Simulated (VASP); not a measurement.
**Al2Ni: single point with PBE**

Crystal: Al2Ni.

```
CELL_PARAMETERS angstrom
2.43301 -1.40426 0.00593
2.43301 1.40426 0.00593
-0.01592 0.00000 6.09533
ATOMIC_POSITIONS crystal
Al 0.33326 0.33326 0.19234
Al 0.66674 0.66674 0.80766
Ni 0.00000 0.00000 0.50000
```

| Item | Value |
| --- | --- |
| Program | VASP 6.6.1 |
| Task | single point |
| Functional | PBE |
| Potentials or basis | VASP PAW PBE potentials, release 64 (Al, Ni) |
| Cutoff | 520 eV |
| k mesh | 18 × 18 × 8 |
| Occupations | gaussian, width 0.1 eV |
| Spin | no spin polarisation |
| Dipole correction | no |
| Further INCAR settings | ALGO = Fast; EDIFF = 1e-06; NBANDS = 15 |

```yaml
Pressure: 0.6 GPa
Largest_force: 0.003 eV/Å
Band_gap_on_the_k_mesh: zero (bands 8 and 9 overlap by 1.34 eV)
```

Forces in eV/Å, atoms in the order of the input:
```
Al   0.000  0.000 -0.003
Al   0.000  0.000  0.003
Ni   0.000  0.000  0.000
```

Levels at points of the mesh, in eV from the Fermi level:
```
           k point  band 5  band 6  band 7  band 8  band 9  band 10  band 11  band 12
(0.00, 0.00, 0.00)   -1.75   -1.75   -1.44   -1.44    4.31     6.69    11.86    11.86
(0.50, 0.00, 0.00)   -1.76   -1.68   -1.18   -0.63   -0.44     1.66     2.11     6.55
(0.50, 0.50, 0.00)   -1.76   -1.68   -1.19   -0.63   -0.45     1.65     2.11     6.56
(0.00, 0.00, 0.50)   -1.75   -1.75   -1.44   -1.44    0.58    11.36    12.20    12.21
(0.50, 0.00, 0.50)   -2.64   -2.01   -1.76   -0.63    0.35     3.40     4.59     5.43
(0.50, 0.50, 0.50)   -2.64   -2.02   -1.76   -0.63    0.35     3.40     4.58     5.42
```

Wall time 5.8 min on 1 thread of Intel(R) Xeon(R) Platinum 8488C (Sapphire Rapids), on a shared host, peak memory 0.53 GiB.

Spin polarisation is off, so any magnetic state and its effect on volume and gap are missing.
